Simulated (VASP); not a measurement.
# Si4O (P4/m) in VASP: relaxation of cell and atoms with PBE

Aim: the relaxation of cell and atoms of Si4O with PBE.

Everything below comes from runs of VASP 6.6.1. Logs are shortened: lines on timing, memory, paths and dates and some standing lists are left out, and cuts for length are marked.

### Step 1. The cell of the first run

Symmetry: P4/m, No. 83, tetragonal system. The conventional cell has a = 4.850 Å, b = 4.850 Å, c = 3.138 Å, α = 90.00°, β = 90.00°, γ = 90.00°. Si (site symmetry m) has 2 Si at 1.77 Å and 2 O at 2.01 Å within 2.4 Å. O (site symmetry 4/m) has 8 Si at 2.01 Å within 2.7 Å.

The cell was generated, and may not be a known phase.

### Step 2. Relaxation of cell and atoms, PBE

Contents of INCAR:

```
SYSTEM = Si4O
ALGO = Normal ; EDIFF = 1E-7
EDIFFG = -0.04 ; ENCUT = 1340
GGA = PE ; GGA_COMPAT = .FALSE.
IBRION = 2 ; ISIF = 3
ISMEAR = 0 ; LASPH = .TRUE.
LCHARG = .FALSE. ; LREAL = .FALSE.
LWAVE = .FALSE. ; NELM = 120
NELMIN = 4 ; NSW = 90
PREC = Accurate ; SIGMA = 0.1
```

Contents of KPOINTS:

```
k-points
0
G
  4 4 6
  0 0 0
```

Contents of POSCAR:

```
Si4O
1.0
    4.8498788700      0.0000000000      0.0000000000
    0.0000000000      4.8498788700      0.0000000000
    0.0000000000      0.0000000000      3.1380596400
Si O
4 1
Direct
    0.6812042700      0.6845866900      0.5000000000
    0.3187957300      0.3154133100      0.5000000000
    0.3154133100      0.6812042700      0.5000000000
    0.6845866900      0.3187957300      0.5000000000
    0.5000000000      0.5000000000      0.0000000000
```

Potentials or basis: VASP PAW PBE potentials, release 64 (Si, O_h).

On the command line:

```sh
$ cat potpaw_PBE.64/Si/POTCAR potpaw_PBE.64/O_h/POTCAR > POTCAR
$ mpirun -np 1 vasp_std > vasp.out
```

OUTCAR:

```text
SYSTEM = Si4O
   EDIFF = 1E-7
   EDIFFG = -0.04
   ENCUT = 1340
   GGA = PE
   IBRION = 2
   ISIF = 3
   ISMEAR = 0
   LASPH = .TRUE.
   LREAL = .FALSE.
   NELM = 120
   NELMIN = 4
   NSW = 90
   PREC = Accurate

 ion  position               nearest neighbor table
   1  0.681  0.685  0.500-   3 1.77   4 1.77   5 2.01   5 2.01   2 2.51   4 3.08   3 3.08
   2  0.319  0.315  0.500-   3 1.77   4 1.77   5 2.01   5 2.01   1 2.51   3 3.08   4 3.08
   3  0.315  0.681  0.500-   1 1.77   2 1.77   5 2.01   5 2.01   4 2.51   2 3.08   1 3.08
   4  0.685  0.319  0.500-   1 1.77   2 1.77   5 2.01   5 2.01   3 2.51   2 3.08   1 3.08
   5  0.500  0.500  0.000-   1 2.01   2 2.01   3 2.01   4 2.01   1 2.01   2 2.01   3 2.01   4 2.01

  LATTYP: Found a simple tetragonal cell.
 ALAT       =     4.8498788700
 C/A-ratio  =     0.6470387661

  Lattice vectors:

 A1 = (   4.8498788700,   0.0000000000,   0.0000000000)
 A2 = (   0.0000000000,   4.8498788700,   0.0000000000)
 A3 = (   0.0000000000,   0.0000000000,   3.1380596400)

Analysis of symmetry for initial positions (statically):
=====================================================================
 Subroutine PRICEL returns:
 Original cell was already a primitive cell.

 Routine SETGRP: Setting up the symmetry group for a
 simple tetragonal supercell.

 Subroutine GETGRP returns: Found  8 space group operations
 (whereof  8 operations were pure point group operations)
 out of a pool of 16 trial point group operations.

The static configuration has the point symmetry C_4h.

Analysis of symmetry for dynamics (positions and initial velocities):
=====================================================================
 Subroutine PRICEL returns:
 Original cell was already a primitive cell.

 Routine SETGRP: Setting up the symmetry group for a
 simple tetragonal supercell.

 Subroutine GETGRP returns: Found  8 space group operations
 (whereof  8 operations were pure point group operations)
 out of a pool of 16 trial point group operations.

The dynamic configuration has the point symmetry C_4h.

 Subroutine INISYM returns: Found  8 space group operations
 (whereof  8 operations are pure point group operations),
 and found     1 'primitive' translations

----------------------------------------------------------------------------------------

                                     Primitive cell

  volume of cell :      73.8113

  direct lattice vectors                    reciprocal lattice vectors
     4.849878870  0.000000000  0.000000000     0.206190717  0.000000000  0.000000000
     0.000000000  4.849878870  0.000000000     0.000000000  0.206190717  0.000000000
     0.000000000  0.000000000  3.138059640     0.000000000  0.000000000  0.318668258

  length of vectors
     4.849878870  4.849878870  3.138059640     0.206190717  0.206190717  0.318668258

  position of ions in fractional coordinates (direct lattice)
     0.681204270  0.684586690  0.500000000
     0.318795730  0.315413310  0.500000000
     0.315413310  0.681204270  0.500000000
     0.684586690  0.318795730  0.500000000
     0.500000000  0.500000000  0.000000000

  ion indices of the primitive-cell ions
   primitive index   ion index
                 1           1
                 2           2
                 3           3
                 4           4
                 5           5

----------------------------------------------------------------------------------------

 KPOINTS: k-points

Automatic generation of k-mesh.
 Grid dimensions read from file:
 generate k-points for:    4    4    6

 Generating k-lattice:

  Cartesian coordinates                     Fractional coordinates (reciprocal lattice)
     0.051547679  0.000000000  0.000000000     0.250000000  0.000000000  0.000000000
     0.000000000  0.051547679  0.000000000     0.000000000  0.250000000  0.000000000
     0.000000000  0.000000000  0.053111376     0.000000000  0.000000000  0.166666667

  Length of vectors
     0.051547679  0.051547679  0.053111376

  Shift w.r.t. Gamma in fractional coordinates (k-lattice)
     0.000000000  0.000000000  0.000000000

 Subroutine IBZKPT returns following result:
 ===========================================

 Found     24 irreducible k-points:

 Following reciprocal coordinates:
            Coordinates               Weight
  0.000000  0.000000  0.000000      1.000000
  0.250000  0.000000  0.000000      4.000000
  0.500000  0.000000  0.000000      2.000000
  0.250000  0.250000  0.000000      4.000000
  0.500000  0.250000  0.000000      4.000000
  0.500000  0.500000  0.000000      1.000000
[... 16 lines left out ...]
  0.500000  0.250000  0.500000      4.000000
  0.500000  0.500000  0.500000      1.000000
   k-points           NKPTS =     24   k-points in BZ     NKDIM =     24   number of bands    NBANDS=     15
   number of dos      NEDOS =    301   number of ions     NIONS =      5
   total plane-waves  NPLWV = 144000
   dimension x,y,z NGX =    60 NGY =   60 NGZ =   40
   dimension x,y,z NGXF=   120 NGYF=  120 NGZF=   80
   ions per type =               4   1
   NGX,Y,Z   is equivalent  to a cutoff of  20.57, 20.57, 21.19 a.u.
   NGXF,Y,Z  is equivalent  to a cutoff of  41.13, 41.13, 42.38 a.u.
 SYSTEM =  Si4O
   PREC   = accura    normal or accurate (medium, high low for compatibility)
   ISTART =      0    job   : 0-new  1-cont  2-samecut
   ICHARG =      2    charge: 1-file 2-atom 10-const
   ISPIN  =      1    spin polarized calculation?
   LNONCOLLINEAR =      F non collinear calculations
   LSORBIT =      F    spin-orbit coupling
   LASPH  =      T    aspherical Exc in radial PAW
   ENCUT  = 1340.0 eV  98.49 Ry    9.92 a.u.  14.48 14.48  9.37*2*pi/ulx,y,z
   NELM   =    120;   NELMIN=  4; NELMDL= -5     # of ELM steps
   EDIFF  = 0.1E-06   stopping-criterion for ELM
   LREAL  =      F    real-space projection
   EDIFFG = -.4E-01   stopping-criterion for IOM
   NSW    =     90    number of steps for IOM
   IBRION =      2    ionic relax: 0-MD 1-quasi-New 2-CG
   NFREE  =      1    steps in history (QN), initial steepest desc. (CG)
   ISIF   =      3    stress and relaxation
   ISYM   =      2    0-nonsym 1-usesym 2-fastsym
   POTIM  = 0.5000    time-step for ionic-motion
   TEBEG  =    0.0;   TEEND  =   0.0 temperature during run
   PSTRESS=    0.0 pullay stress
   NELECT =      22.0000    total number of electrons
   NUPDOWN=      -1.0000    fix difference up-down
   EMIN   =  10.00;   EMAX   =-10.00  energy-range for DOS
   EFERMI =   0.00;   METHOD = LEGACY
   ISMEAR =     0;   SIGMA  =   0.10  broadening in eV -4-tet -1-fermi 0-gaus
   EFERMI_NEDOS =   21; number of points for ismear=-14 and -15
   IALGO  =     38    algorithm
   IMIX   =      4    mixing-type and parameters
     AMIX     =   0.40;   BMIX     =  1.00
     AMIX_MAG =   1.60;   BMIX_MAG =  1.00
  volume/ion in A,a.u.               =      14.76        99.62
  Fermi-wavevector in a.u.,A,eV,Ry     =   1.093557  2.066523 16.270755  1.195867
  Thomas-Fermi vector in A             =   2.229845
   LORBIT       =      0    0 simple, 1 ext, 2 COOP (PROOUT), +10 PAW based schemes
   GGA     = PE    functional components
   LHFCALC =     F    Hartree Fock is set to
   AEXX    =    0.0000 exact exchange contribution
   IVDW    =     0    specifies the selected vdW correction
   LEPSILON=     F    determine dielectric tensor
   LRPA    =     F    only Hartree local field effects (RPA)
 conjugate gradient relaxation of ions
 non-spin polarized calculation
 Gauss-broadening in eV      SIGMA  =   0.10
  energy-cutoff  :     1340.00
  volume of cell :       73.81
 maximum number of plane-waves:      8267
 NGX is ok and might be reduce to    60

--------------------------------------- Ionic step        1  -------------------------------------------

 number of electron      22.0000000 magnetization

 Free energy of the ion-electron system (eV)
  ---------------------------------------------------
  ext. energy  EPLUGINS =         0.00000000
  ---------------------------------------------------
  free energy    TOTEN  =        -8.16119915 eV

  energy without entropy =       -8.14588982  energy(sigma->0) =       -8.15354448

------------------------ aborting loop because EDIFF is reached ----------------------------------------

  FORCE on cell =-STRESS in cart. coord.  units (eV):
  Direction    XX          YY          ZZ          XY          YZ          ZX
  --------------------------------------------------------------------------------------
  -------------------------------------------------------------------------------------
  Total       59.4671235     59.4671235     21.8164271      0.0000000      0.0000000      0.0000000
  in kB     1290.8165863   1290.8165863    473.5558782      0.0000004      0.0000000      0.0000000
  external PRESSURE =    1018.3963502 kB  Pullay stress =       0.0000000 kB
[... 1403 lines left out ...]
 k-point    24 :       0.5000    0.5000    0.5000
  band No.  band energies     occupation
      1     -12.3535      2.00000
      2      -3.3672      2.00000
      3      -1.0679      2.00000
      4      -1.0679      2.00000
      5      -0.6770      2.00000
      6       0.6731      2.00000
      7       0.6731      2.00000
      8       3.8056      2.00000
      9       5.1571      2.00000
     10       6.2409      1.70105
     11       6.3782      0.36694
     12       6.3782      0.36694
     13       7.7894      0.00000
     14       7.7894      0.00000
     15       8.3995      0.00000

[... ionic steps 4 to 21 ...]

--------------------------------------- Ionic step       22  -------------------------------------------

 number of electron      22.0000000 magnetization

------------------------ aborting loop because EDIFF is reached ----------------------------------------

  FORCE on cell =-STRESS in cart. coord.  units (eV):
  Direction    XX          YY          ZZ          XY          YZ          ZX
  --------------------------------------------------------------------------------------
  -------------------------------------------------------------------------------------
  Total       -0.1726655     -0.1726655     -0.4204637      0.0000000      0.0000000      0.0000000
  in kB       -3.7768314     -3.7768314     -9.1970890      0.0000001      0.0000000      0.0000000
  external PRESSURE =      -5.5835839 kB  Pullay stress =       0.0000000 kB
[... 63 lines left out ...]
  energy  without entropy=      -24.5596822212  energy(sigma->0) =      -24.56065426

--------------------------------------- Ionic step       24  -------------------------------------------

 number of electron      22.0000000 magnetization

 Free energy of the ion-electron system (eV)
  ---------------------------------------------------
  ext. energy  EPLUGINS =         0.00000000
  ---------------------------------------------------
  free energy    TOTEN  =       -24.56164343 eV

  energy without entropy =      -24.55970500  energy(sigma->0) =      -24.56067422

 E-fermi :   8.3183     XC(G=0): -10.7444

 val. band max:        8.2473507140   @ k =   0.0000   0.0000   0.5000
 cond. band min:       8.4280593449   @ k =   0.5000   0.0000   0.0000
 fundamental gap:      0.1807086309
 Fermi energy:         8.3182511938

 k-point     1 :       0.0000    0.0000    0.0000
  band No.  band energies     occupation
      1     -12.0739      2.00000
      2      -3.4492      2.00000
      3      -1.5563      2.00000
      4      -1.5563      2.00000
      5       2.0546      2.00000
      6       3.0909      2.00000
      7       3.0909      2.00000
      8       4.1135      2.00000
      9       4.4958      2.00000
     10       4.8366      2.00000
     11       9.0823      0.00000
     12       9.0823      0.00000
[... 447 lines left out ...]
  FREE ENERGIE OF THE ION-ELECTRON SYSTEM (eV)
  ---------------------------------------------------
  free  energy   TOTEN  =       -24.5616434345 eV

  energy  without entropy=      -24.5597050029  energy(sigma->0) =      -24.56067422

 reached required accuracy - stopping structural energy minimisation
```

It took 37 min on 1 thread of Intel Xeon Platinum 8259CL at 2.50GHz (Skylake/Cascade Lake), shared host; peak memory 0.47 GiB.

Results:

```
Free energy                           : -24.5616 eV
Relaxed volume                        : 14.55 Å³/atom
Relaxed cell                          : a = 5.228 Å, b = 5.228 Å, c = 2.661 Å, α = 90.00°, β = 90.00°, γ = 90.00°
Space group after relaxing (to 0.1 Å) : P4/mmm (No. 123)
Energy gained by relaxing             : 3280.1 meV/atom
Ionic steps                           : 24
Pressure after relaxing               : 0.1 GPa
Largest force after relaxing          : 0.019 eV/Å
Band gap on the k mesh                : zero (bands 11 and 12 overlap by 3.13 eV)
```

Forces in eV/Å, atoms in the order of the input:
```
Si  -0.008  0.018  0.000
Si   0.008 -0.018  0.000
Si  -0.018 -0.008  0.000
Si   0.018  0.008  0.000
O    0.000  0.000  0.000
```

Stress tensor (GPa, compression positive):
```
 0.38  0.00  0.00
 0.00  0.38  0.00
 0.00  0.00 -0.34
```

The path:
```
step  energy change (eV)  largest force (eV/Å)  pressure (GPa)  volume (Å³)
   1              0.0000               24.4400          101.84        73.81
   2             -7.9601                1.1032           -2.66       221.29
   3             -8.3576                0.7000           -3.67       211.25
   4             -8.7065                0.4416           -4.60       202.38
   5            -11.9891                0.1913          -12.33       128.10
   6            -14.7350                0.6342          -13.13        98.64
   7            -15.7559                0.0761           -4.55        85.67
   8            -15.7484                0.7189           -0.28        82.70
   9            -15.7734                0.3383           -2.77        84.33
  10            -15.7732                0.3870           -2.46        84.11
  11            -15.8284                0.3768           -0.88        81.47
  12            -15.8618                0.3289            2.64        77.07
  13            -15.8900                0.3177            2.59        76.47
  14            -15.9831                0.1208            3.09        74.67
  15            -16.1095                0.3038            5.59        71.04
  16            -16.1925                0.3903            4.65        71.06
  17            -16.3091                0.6107            3.16        70.99
  18            -16.3200                0.6615            2.83        70.93
  19            -16.3524                0.5107            1.78        71.58
  20            -16.3932                0.1598           -0.75        73.37
  21            -16.3938                0.1158           -1.03        73.60
  22            -16.3970                0.0662           -0.56        73.25
  23            -16.4004                0.0178            0.06        72.80
  24            -16.4004                0.0192            0.14        72.74
```

Final structure:
```xyz
5
Lattice="5.2284 0.0000 0.0000 0.0000 5.2284 0.0000 0.0000 0.0000 2.6610" Properties=species:S:1:pos:R:3 pbc="T T T"
Si    3.9547    3.9746    1.3305
Si    1.2737    1.2538    1.3305
Si    1.2538    3.9547    1.3305
Si    3.9746    1.2737    1.3305
O     2.6142    2.6142    0.0000
```

Levels at points of the mesh, in eV from the Fermi level:
| k point | band 8 | band 9 | band 10 | band 11 | band 12 | band 13 | band 14 | band 15 |
| --- | --- | --- | --- | --- | --- | --- | --- | --- |
| (0.00, 0.00, 0.00) | -4.20 | -3.82 | -3.48 | 0.76 | 0.76 | 3.97 | 6.52 | 6.59 |
| (0.50, 0.00, 0.00) | -3.46 | -3.04 | -1.43 | 0.11 | 1.22 | 1.91 | 3.57 | 6.71 |
| (0.50, 0.50, 0.00) | -3.47 | -0.88 | -0.29 | 0.13 | 0.74 | 0.74 | 3.40 | 3.40 |
| (0.00, 0.00, 0.50) | -4.54 | -3.16 | -0.74 | -0.74 | -0.36 | -0.36 | -0.07 | 0.51 |
| (0.50, 0.00, 0.50) | -3.37 | -3.19 | -2.92 | -2.40 | -2.13 | 1.08 | 1.43 | 1.68 |
| (0.50, 0.50, 0.50) | -4.36 | -1.42 | -1.24 | -1.24 | -0.46 | 1.82 | 1.82 | 1.83 |

Caveat: a cell axis changed by over 15 % at a fixed basis, so the end point is rough.

The gap in the log of VASP goes by the Fermi energy; the results here count the filled bands.